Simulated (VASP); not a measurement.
InAs3:

```
CELL_PARAMETERS angstrom
-2.26021 2.26021 4.10461
2.26021 -2.26021 4.10461
2.26021 2.26021 -4.10461
ATOMIC_POSITIONS crystal
In 0.00000 0.00000 0.00000
As 0.50000 0.50000 0.00000
As 0.75000 0.25000 0.50000
As 0.25000 0.75000 0.50000
```

The cell was generated, and may not be a known phase.

```yaml
Program: VASP 6.6.1
Task: relaxation of cell and atoms
Functional: PBE
Potentials_or_basis: VASP PAW PBE potentials, release 64 (In_d, As)
Cutoff: 600 eV
k_mesh: 14 × 14 × 14
Occupations: gaussian, width 0.1 eV
Spin: no spin polarisation
```

At the start: pressure 0.7 GPa; volume 20.97 Å³/atom.

Task: Where does the relaxation end?

Result: Over 11 steps the energy falls by 33.7 meV/atom and the volume is 20.85 Å³/atom (-0.5 %); space group I4/mmm (No. 139, to 0.1 Å) before and after.

Step by step:
```tsv
step	energy change (eV)	largest force (eV/Å)	pressure (GPa)	volume (Å³)
1	0.0000	0.0000	0.68	83.87
2	-0.0102	0.0000	-0.24	84.96
3	-0.0146	0.0000	-1.27	86.24
4	-0.0200	0.0000	-1.31	86.26
5	-0.0358	0.0000	-1.47	86.30
6	-0.0697	0.0000	-1.77	86.29
7	-0.1194	0.0000	-1.83	85.86
8	-0.1334	0.0000	0.61	82.66
9	-0.1347	0.0000	0.05	83.36
10	-0.1347	0.0000	0.00	83.41
11	-0.1347	0.0000	0.00	83.41
```

Final structure:
```xyz
4
Lattice="-2.4243 2.4243 3.5481 2.4243 -2.4243 3.5481 2.4243 2.4243 -3.5481" Properties=species:S:1:pos:R:3 pbc="T T T"
In    0.0000    0.0000    0.0000
As    0.0000    0.0000    3.5481
As    0.0000    2.4243    1.7741
As    2.4243    0.0000    1.7741
```

Caveat: the highest band is partly filled, so the run has too few bands.

Cost: the PBE cell relaxation behind this (4 atoms in its input) needed 22 min (wall time) on one MPI rank of Intel Xeon 6975P-C (Granite Rapids). The command was `mpirun -np 1 vasp_std > vasp.out`. The host was shared with other jobs.
